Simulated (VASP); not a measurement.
Input of a VASP 6.6.1 run:

POSCAR

```
PtSeO
1.0
    3.4379106361      0.0000000000      0.0000000000
   -1.7189553180      2.9773179468      0.0000000000
    0.0000000000      0.0000000000     29.2963762120
Pt O Se
1 1 1
Direct
    0.0000000000      0.0000000000      0.3114578408
    0.3333333333      0.6666666667      0.3434677103
    0.6666666667      0.3333333333      0.2666901398
```

The input INCAR.step1:

```
PREC     = Accurate       # precision mode
ENCUT    = 520            # plane-wave cutoff, eV
ISMEAR   = 0              # smearing method
SIGMA    = 0.01           # smearing width, eV
LREAL    = F              # projectors in reciprocal space
LASPH    = T              # aspherical terms in the spheres
NELM     = 100            # most SCF steps
LDIPOL   = T            
IDIPOL   = 3            
DIPOL    = 0.5 0.5 0.307
NBANDS   = 18             # bands
GGA      = PE             # functional
ALGO     = Normal         # electronic algorithm
EDIFF    = 1E-4           # SCF threshold, eV
LWAVE    = T              # write WAVECAR
LCHARG   = F              # write CHGCAR
```

INCAR.step2

```
PREC     = Accurate       # precision mode
ENCUT    = 520            # plane-wave cutoff, eV
EDIFF    = 1E-6           # SCF threshold, eV
ISMEAR   = 0              # smearing method
SIGMA    = 0.01           # smearing width, eV
LREAL    = F              # projectors in reciprocal space
LASPH    = T              # aspherical terms in the spheres
NELM     = 100            # most SCF steps
ALGO     = Normal         # electronic algorithm
ISIF     = 2              # what is computed and relaxed
LWAVE    = F              # write WAVECAR
LCHARG   = F              # write CHGCAR
LDIPOL   = T            
IDIPOL   = 3            
DIPOL    = 0.5 0.5 0.307
METAGGA  = R2SCAN         # meta-GGA
LMIXTAU  = T            
NBANDS   = 18             # bands
ISTART   = 1
```

The input KPOINTS:

```
Automatic mesh
0
Gamma
  12 12 1
```

Potentials or basis: VASP PAW PBE potentials, release 64 (Pt, O, Se).

The run is started by

```console
$ cat potpaw_PBE.64/Pt/POTCAR potpaw_PBE.64/O/POTCAR potpaw_PBE.64/Se/POTCAR > POTCAR
$ cp INCAR.step1 INCAR
$ mpirun -np 1 vasp_std > vasp.out
$ cp INCAR.step2 INCAR
$ mpirun -np 1 vasp_std > vasp.out
```

Q: Estimate the largest force.

A: 0.044 eV/Å.

Q: Estimate the band gap on the k mesh.

A: 1.00 eV (least direct gap 1.42 eV).

Forces in eV/Å, atoms in the order of the input:
```
Pt   0.000  0.000 -0.003
O    0.000  0.000  0.044
Se   0.000  0.000 -0.041
```

Caveat: the PAW data sets were made with another functional, which shifts forces and pressure a little; spin-orbit coupling is left out, which moves the levels of the heavy elements.

Run time: the r2SCAN single point behind this (3 atoms in its input) took 21 min of wall time on one MPI rank of Intel Xeon 8259CL. The host was shared with other jobs.
